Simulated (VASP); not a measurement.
Write the native input for VASP 6.6.1 that does the following.

```
Task                   : relaxation of shape and atoms at fixed volume
Functional             : PBE
Potentials or basis    : VASP PAW PBE potentials, release 64 (Ta_pv, N)
Cutoff                 : 600 eV
k mesh                 : 18 × 18 × 8
Occupations            : gaussian, width 0.1 eV
Spin                   : no spin polarisation
Dipole correction      : no
Further INCAR settings : ALGO = Fast; EDIFF = 1e-06; IBRION = 2; EDIFFG = -0.01; NSW = 50; ISIF = 4
```

The structure of TaN lies in POSCAR:

```
TaN
1.0
    2.9865001332      0.0000000000      0.0000000000
   -1.4932500666      2.5863849837      0.0000000000
    0.0000000000      0.0000000000      5.9839211331
Ta N
2 2
Direct
    0.3333333333      0.6666666667      0.0329817585
    0.6666666667      0.3333333333      0.5329817585
    0.3333333333      0.6666666667      0.3520182415
    0.6666666667      0.3333333333      0.8520182415
```

These files were run (other wordings do the same):

INCAR

```
  PREC = Accurate
  ENCUT = 600
  EDIFF = 1E-6
  ISMEAR = 0
  SIGMA = 0.1
  LREAL = F
  LASPH = T
  NELM = 80
  ALGO = Fast
  ISIF = 4
  LWAVE = F
  LCHARG = F
  GGA = PE
  IBRION = 2
  NSW = 50
  EDIFFG = -0.01
```

KPOINTS

```
regular mesh
0
Gamma
  18 18 8
```

Potentials or basis: VASP PAW PBE potentials, release 64 (Ta_pv, N).

Run with:

```console
$ cat potpaw_PBE.64/Ta_pv/POTCAR potpaw_PBE.64/N/POTCAR > POTCAR
$ mpirun -np 1 vasp_std > vasp.out
```

Results of the run:

```json
{"Energy gained by relaxing": "1.8 meV/atom", "Ionic steps": "4", "Pressure after relaxing": "39.6 GPa", "Largest force after relaxing": "0.007 eV/Å", "Band gap on the k mesh": "zero (bands 16 and 17 overlap by 0.14 eV)"}
```

Caveat: spin-orbit coupling is left out, which moves the levels of the heavy elements.

Wall time 8.3 min on 1 thread of AMD EPYC 9755 128-Core Processor (shared host), peak memory 0.28 GiB.
